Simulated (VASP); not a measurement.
# Cu (Fm-3m) in VASP: relaxation of cell and atoms with LDA

Aim: the relaxation of cell and atoms of Cu with LDA.

Everything below comes from runs of VASP 6.6.1. Logs are shortened: lines on timing, memory, paths and dates and some standing lists are left out, and cuts for length are marked.

## 1. The cell of the first run

It takes space group Fm-3m (No. 225, cubic). The conventional cell has a = 3.620 Å, b = 3.620 Å, c = 3.620 Å, α = 90.00°, β = 90.00°, γ = 90.00°. Cu (site symmetry m-3m) has 12 Cu at 2.56 Å within 3.4 Å.

## 2. Relaxation of cell and atoms, LDA

Contents of INCAR:

```
SYSTEM = Cu
PREC = Accurate
ENCUT = 820
EDIFF = 1E-7
ISMEAR = 0
SIGMA = 0.1
LREAL = .FALSE.
LASPH = .TRUE.
NELM = 120
ALGO = Normal
ISIF = 3
LWAVE = .FALSE.
LCHARG = .FALSE.
IBRION = 2
NSW = 60
EDIFFG = -0.01
GGA_COMPAT = .FALSE.
NELMIN = 4
```

Contents of KPOINTS:

```
regular mesh
0
G
  12 12 12
  0 0 0
```

Contents of POSCAR:

```
Cu
1.0
    0.0000000000      1.8100000000      1.8100000000
    1.8100000000      0.0000000000      1.8100000000
    1.8100000000      1.8100000000      0.0000000000
Cu
1
Direct
    0.0000000000      0.0000000000      0.0000000000
```

Potentials or basis: VASP PAW LDA potentials, release 64 (Cu_sv_GW).

Started as:

```bash
> cat potpaw_LDA.64/Cu_sv_GW/POTCAR > POTCAR
> mpirun -np 1 vasp_std > vasp.out
```

OUTCAR:

```text
SYSTEM = Cu
   PREC = Accurate
   ENCUT = 820
   EDIFF = 1E-7
   ISMEAR = 0
   LREAL = .FALSE.
   LASPH = .TRUE.
   NELM = 120
   ISIF = 3
   IBRION = 2
   NSW = 60
   EDIFFG = -0.01
   NELMIN = 4

 ion  position               nearest neighbor table
   1  0.000  0.000  0.000-

  LATTYP: Found a face centered cubic cell.
 ALAT       =     3.6200000000

  Lattice vectors:

 A1 = (   0.0000000000,   1.8100000000,   1.8100000000)
 A2 = (   1.8100000000,   0.0000000000,   1.8100000000)
 A3 = (   1.8100000000,   1.8100000000,   0.0000000000)

Analysis of symmetry for initial positions (statically):
=====================================================================
 Subroutine PRICEL returns:
 Original cell was already a primitive cell.

 Routine SETGRP: Setting up the symmetry group for a
 face centered cubic supercell.

 Subroutine GETGRP returns: Found 48 space group operations
 (whereof 48 operations were pure point group operations)
 out of a pool of 48 trial point group operations.

The static configuration has the point symmetry O_h .

Analysis of symmetry for dynamics (positions and initial velocities):
=====================================================================
 Subroutine PRICEL returns:
 Original cell was already a primitive cell.

 Routine SETGRP: Setting up the symmetry group for a
 face centered cubic supercell.

 Subroutine GETGRP returns: Found 48 space group operations
 (whereof 48 operations were pure point group operations)
 out of a pool of 48 trial point group operations.

The dynamic configuration has the point symmetry O_h .

 Subroutine INISYM returns: Found 48 space group operations
 (whereof 48 operations are pure point group operations),
 and found     1 'primitive' translations

----------------------------------------------------------------------------------------

                                     Primitive cell

  volume of cell :      11.8595

  direct lattice vectors                    reciprocal lattice vectors
     0.000000000  1.810000000  1.810000000    -0.276243094  0.276243094  0.276243094
     1.810000000  0.000000000  1.810000000     0.276243094 -0.276243094  0.276243094
     1.810000000  1.810000000  0.000000000     0.276243094  0.276243094 -0.276243094

  length of vectors
     2.559726548  2.559726548  2.559726548     0.478467074  0.478467074  0.478467074

  position of ions in fractional coordinates (direct lattice)
     0.000000000  0.000000000  0.000000000

  ion indices of the primitive-cell ions
   primitive index   ion index
                 1           1

----------------------------------------------------------------------------------------

 KPOINTS: regular mesh

Automatic generation of k-mesh.
 Grid dimensions read from file:
 generate k-points for:   12   12   12

 Generating k-lattice:

  Cartesian coordinates                     Fractional coordinates (reciprocal lattice)
    -0.023020258  0.023020258  0.023020258     0.083333333  0.000000000  0.000000000
     0.023020258 -0.023020258  0.023020258     0.000000000  0.083333333  0.000000000
     0.023020258  0.023020258 -0.023020258     0.000000000  0.000000000  0.083333333

  Length of vectors
     0.039872256  0.039872256  0.039872256

  Shift w.r.t. Gamma in fractional coordinates (k-lattice)
     0.000000000  0.000000000  0.000000000

 Subroutine IBZKPT returns following result:
 ===========================================

 Found     72 irreducible k-points:

 Following reciprocal coordinates:
            Coordinates               Weight
  0.000000  0.000000  0.000000      1.000000
  0.083333  0.000000  0.000000      8.000000
  0.166667  0.000000  0.000000      8.000000
  0.250000  0.000000  0.000000      8.000000
  0.333333  0.000000  0.000000      8.000000
  0.416667  0.000000  0.000000      8.000000
[... 16 lines left out ...]
  0.500000  0.166667  0.000000     24.000000
 -0.416667  0.166667  0.000000     24.000000
 [... further k-points ...]
   k-points           NKPTS =     72   k-points in BZ     NKDIM =     72   number of bands    NBANDS=     13
   number of dos      NEDOS =    301   number of ions     NIONS =      1
   total plane-waves  NPLWV =  13824
   dimension x,y,z NGX =    24 NGY =   24 NGZ =   24
   dimension x,y,z NGXF=    48 NGYF=   48 NGZF=   48
   ions per type =               1
   NGX,Y,Z   is equivalent  to a cutoff of  15.59, 15.59, 15.59 a.u.
   NGXF,Y,Z  is equivalent  to a cutoff of  31.17, 31.17, 31.17 a.u.
 SYSTEM =  Cu
   PREC   = accura    normal or accurate (medium, high low for compatibility)
   ISTART =      0    job   : 0-new  1-cont  2-samecut
   ICHARG =      2    charge: 1-file 2-atom 10-const
   ISPIN  =      1    spin polarized calculation?
   LNONCOLLINEAR =      F non collinear calculations
   LSORBIT =      F    spin-orbit coupling
   LASPH  =      T    aspherical Exc in radial PAW
   ENCUT  =  820.0 eV  60.27 Ry    7.76 a.u.   5.98  5.98  5.98*2*pi/ulx,y,z
   NELM   =    120;   NELMIN=  4; NELMDL= -5     # of ELM steps
   EDIFF  = 0.1E-06   stopping-criterion for ELM
   LREAL  =      F    real-space projection
   EDIFFG = -.1E-01   stopping-criterion for IOM
   NSW    =     60    number of steps for IOM
   IBRION =      2    ionic relax: 0-MD 1-quasi-New 2-CG
   NFREE  =      1    steps in history (QN), initial steepest desc. (CG)
   ISIF   =      3    stress and relaxation
   ISYM   =      2    0-nonsym 1-usesym 2-fastsym
   POTIM  = 0.5000    time-step for ionic-motion
   TEBEG  =    0.0;   TEEND  =   0.0 temperature during run
   PSTRESS=    0.0 pullay stress
   NELECT =      19.0000    total number of electrons
   NUPDOWN=      -1.0000    fix difference up-down
   EMIN   =  10.00;   EMAX   =-10.00  energy-range for DOS
   EFERMI =   0.00;   METHOD = LEGACY
   ISMEAR =     0;   SIGMA  =   0.10  broadening in eV -4-tet -1-fermi 0-gaus
   EFERMI_NEDOS =   21; number of points for ismear=-14 and -15
   IALGO  =     38    algorithm
   IMIX   =      4    mixing-type and parameters
     AMIX     =   0.40;   BMIX     =  1.00
     AMIX_MAG =   1.60;   BMIX_MAG =  1.00
  volume/ion in A,a.u.               =      11.86        80.03
  Fermi-wavevector in a.u.,A,eV,Ry     =   1.915597  3.619953 49.926735  3.669511
  Thomas-Fermi vector in A             =   2.951250
   LORBIT       =      0    0 simple, 1 ext, 2 COOP (PROOUT), +10 PAW based schemes
   GGA     = CA    functional components
   LHFCALC =     F    Hartree Fock is set to
   AEXX    =    0.0000 exact exchange contribution
   IVDW    =     0    specifies the selected vdW correction
   LEPSILON=     F    determine dielectric tensor
   LRPA    =     F    only Hartree local field effects (RPA)
 conjugate gradient relaxation of ions
 non-spin polarized calculation
 Gauss-broadening in eV      SIGMA  =   0.10
  energy-cutoff  :      820.00
  volume of cell :       11.86
 maximum number of plane-waves:       648
   NGX = 11   NGY = 11   NGZ = 11

--------------------------------------- Ionic step        1  -------------------------------------------

 number of electron      19.0000009 magnetization

 Free energy of the ion-electron system (eV)
  ---------------------------------------------------
  ext. energy  EPLUGINS =         0.00000000
  ---------------------------------------------------
  free energy    TOTEN  =        -4.81819609 eV

  energy without entropy =       -4.81684673  energy(sigma->0) =       -4.81752141

------------------------ aborting loop because EDIFF is reached ----------------------------------------

  FORCE on cell =-STRESS in cart. coord.  units (eV):
  Direction    XX          YY          ZZ          XY          YZ          ZX
  --------------------------------------------------------------------------------------
  -------------------------------------------------------------------------------------
  Total       -1.0401679     -1.0401679     -1.0401679      0.0000000     -0.0000000      0.0000000
  in kB     -140.5232954   -140.5232954   -140.5232954      0.0000000     -0.0000000      0.0000000
  external PRESSURE =    -140.5232954 kB  Pullay stress =       0.0000000 kB

 VOLUME and BASIS-vectors are now :
 -----------------------------------------------------------------------------
  energy-cutoff  :      820.00
  volume of cell :       11.86
      direct lattice vectors                 reciprocal lattice vectors
     0.000000000  1.810000000  1.810000000    -0.276243094  0.276243094  0.276243094
     1.810000000  0.000000000  1.810000000     0.276243094 -0.276243094  0.276243094
     1.810000000  1.810000000  0.000000000     0.276243094  0.276243094 -0.276243094
[... 106 lines left out ...]
 POSITION                                       TOTAL-FORCE (eV/Angst)
 -----------------------------------------------------------------------------------
      1.75822      1.75822      3.51644         0.000000     -0.000000      0.000000
 -----------------------------------------------------------------------------------
    total drift:                               -0.000000     -0.000000     -0.000000

  FREE ENERGIE OF THE ION-ELECTRON SYSTEM (eV)
  ---------------------------------------------------
  free  energy   TOTEN  =        -4.8648332396 eV

  energy  without entropy=       -4.8637574820  energy(sigma->0) =       -4.86429536

--------------------------------------- Ionic step        5  -------------------------------------------

 number of electron      18.9999999 magnetization

 Free energy of the ion-electron system (eV)
  ---------------------------------------------------
  ext. energy  EPLUGINS =         0.00000000
  ---------------------------------------------------
  free energy    TOTEN  =        -4.86484046 eV

  energy without entropy =       -4.86376284  energy(sigma->0) =       -4.86430165

 E-fermi :   8.1779     XC(G=0): -14.3593

 val. band max:        8.0230260232   @ k =  -0.2500   0.2500   0.0833
 cond. band min:       8.1996563348   @ k =   0.5000   0.3333   0.1667
 fundamental gap:      0.1766303116
 Fermi energy:         8.1778818472

 k-point     1 :       0.0000    0.0000    0.0000
  band No.  band energies     occupation
      1    -103.4771      2.00000
      2     -61.3503      2.00000
      3     -61.3503      2.00000
      4     -61.3503      2.00000
      5      -1.8073      2.00000
      6       4.9191      2.00000
      7       4.9191      2.00000
      8       4.9191      2.00000
      9       5.8819      2.00000
     10       5.8819      2.00000
     11      31.5812      0.00000
     12      34.6709      0.00000
     13      34.6709      0.00000

 k-point     2 :       0.0833    0.0000    0.0000
  band No.  band energies     occupation
      1    -103.4758      2.00000
      2     -61.3607      2.00000
      3     -61.3519      2.00000
      4     -61.3519      2.00000
      5      -1.5396      2.00000
      6       4.8580      2.00000
      7       4.9722      2.00000
      8       4.9722      2.00000
      9       5.8614      2.00000
     10       5.8614      2.00000
     11      29.9931      0.00000
[... 339 lines left out ...]
 k-point    24 :      -0.4167    0.1667    0.0000
  band No.  band energies     occupation
      1    -103.4532      2.00000
      2     -61.4892      2.00000
      3     -61.4004      2.00000
      4     -61.3788      2.00000
      5       3.1482      2.00000
      6       4.5097      2.00000
      7       5.0886      2.00000
      8       5.2180      2.00000
      9       6.4191      2.00000
     10       9.2555      0.00000
     11      12.9280      0.00000
     12      23.7279      0.00000
     13      28.3438      0.00000

 [... further k-points ...]

------------------------ aborting loop because EDIFF is reached ----------------------------------------

  FORCE on cell =-STRESS in cart. coord.  units (eV):
  Direction    XX          YY          ZZ          XY          YZ          ZX
  --------------------------------------------------------------------------------------
  -------------------------------------------------------------------------------------
  Total       -0.0049972     -0.0049972     -0.0049972      0.0000000     -0.0000000      0.0000000
  in kB       -0.7352902     -0.7352902     -0.7352902      0.0000000     -0.0000000      0.0000000
  external PRESSURE =      -0.7352902 kB  Pullay stress =       0.0000000 kB

 VOLUME and BASIS-vectors are now :
 -----------------------------------------------------------------------------
  energy-cutoff  :      820.00
  volume of cell :       10.89
      direct lattice vectors                 reciprocal lattice vectors
     0.000000000  1.759199163  1.759199163    -0.284220235  0.284220235  0.284220235
     1.759199163  0.000000000  1.759199163     0.284220235 -0.284220235  0.284220235
     1.759199163  1.759199163  0.000000000     0.284220235  0.284220235 -0.284220235

 POSITION                                       TOTAL-FORCE (eV/Angst)
 -----------------------------------------------------------------------------------
      1.75920      1.75920      0.00000        -0.000000      0.000000      0.000000
 -----------------------------------------------------------------------------------
    total drift:                                0.000000      0.000000     -0.000000

  FREE ENERGIE OF THE ION-ELECTRON SYSTEM (eV)
  ---------------------------------------------------
  free  energy   TOTEN  =        -4.8648404574 eV

  energy  without entropy=       -4.8637628407  energy(sigma->0) =       -4.86430165

 reached required accuracy - stopping structural energy minimisation
```

Wall time 63 s (1 thread of AMD EPYC 9R14 (Zen 4), shared host); peak memory 0.14 GiB.

Results:

```
Free energy                           : -4.8648 eV
Relaxed volume                        : 10.89 Å³/atom
Relaxed cell                          : a = 2.488 Å, b = 2.488 Å, c = 2.488 Å, α = 60.00°, β = 60.00°, γ = 60.00°
Space group after relaxing (to 0.1 Å) : Fm-3m (No. 225)
Energy gained by relaxing             : 46.6 meV/atom
Ionic steps                           : 5
Pressure after relaxing               : -0.1 GPa
Band gap on the k mesh                : zero (an odd number of electrons rules out a gap without spin polarisation)
```

Step by step:
```csv
step,energy change (eV),largest force (eV/Å),pressure (GPa),volume (Å³)
1,0.0000,0.0000,-14.05,11.86
2,-0.0128,0.0000,16.11,10.16
3,-0.0466,0.0000,-0.16,10.89
4,-0.0466,0.0000,0.19,10.87
5,-0.0466,0.0000,-0.07,10.89
```

Final structure:
```
Cu
1.0
     0.00000    1.75920    1.75920
     1.75920    0.00000    1.75920
     1.75920    1.75920    0.00000
Cu
1
Cartesian
  1.7592 1.7592 0.0000
```

Levels at points of the mesh, in eV from the Fermi level:
```csv
k point,band 7,band 8,band 9,band 10,band 11,band 12,band 13
"(0.00, 0.00, 0.00)",-3.26,-3.26,-2.30,-2.30,23.40,26.49,26.49
"(0.50, 0.00, 0.00)",-3.29,-1.64,-1.64,-1.21,4.21,21.87,23.24
"(0.50, 0.50, 0.00)",-1.66,-1.48,-1.48,1.44,7.75,13.67,13.67
```

The gap in the log of VASP goes by the Fermi energy; the results here count the filled bands.